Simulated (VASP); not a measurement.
A run of VASP 6.6.1 is set up as follows.

Contents of INCAR:

```
PREC = Accurate ; ENCUT = 520
EDIFF = 1E-6 ; ISMEAR = 0
SIGMA = 0.1 ; LREAL = False
LASPH = True ; NELM = 150
ALGO = Normal ; ISIF = 2
LWAVE = False ; LCHARG = False
ISPIN = 2 ; MAGMOM = 4.12 0.49
LORBIT = 11 ; LMAXMIX = 4
GGA = PS ; NBANDS = 22
```

File KPOINTS:

```
regular mesh
0
Gamma
  14 14 12
```

Contents of POSCAR:

```
MnPt
1.0
    2.8765126462      0.0000000000      0.0000000000
    0.0000000000      2.8765126462      0.0000000000
    0.1046129466      0.0000000000      3.4870982193
Mn Pt
1 1
Direct
    0.0000000000      0.0000000000      0.0000000000
    0.5000000000      0.5000000000      0.5000000000
```

Potentials or basis: VASP PAW PBE potentials, release 64 (Mn_pv, Pt).

Command:

```bash
$ cat potpaw_PBE.64/Mn_pv/POTCAR potpaw_PBE.64/Pt/POTCAR > POTCAR
$ mpirun -np 1 vasp_std > vasp.out
```

Predict the site moments.

Mn +3.75; Pt +0.40 μB.

Predict the net moment.

4.31 μB per cell.

What does it give for the pressure?

0.1 GPa.

Stress tensor (GPa, compression positive):
```
-0.05  0.00 -3.35
 0.00  0.10  0.00
-3.35  0.00  0.29
```

Caveat: the cell differs from its parent crystal (shear of c along a, cell held: +3.0 %); the PAW data sets were made with another functional, which shifts forces and pressure a little.

The PBEsol single point behind this (2 atoms in its input) took 16 min of wall time on one MPI rank of virtual AMD Turin. The host was shared with other jobs, which can slow a run.
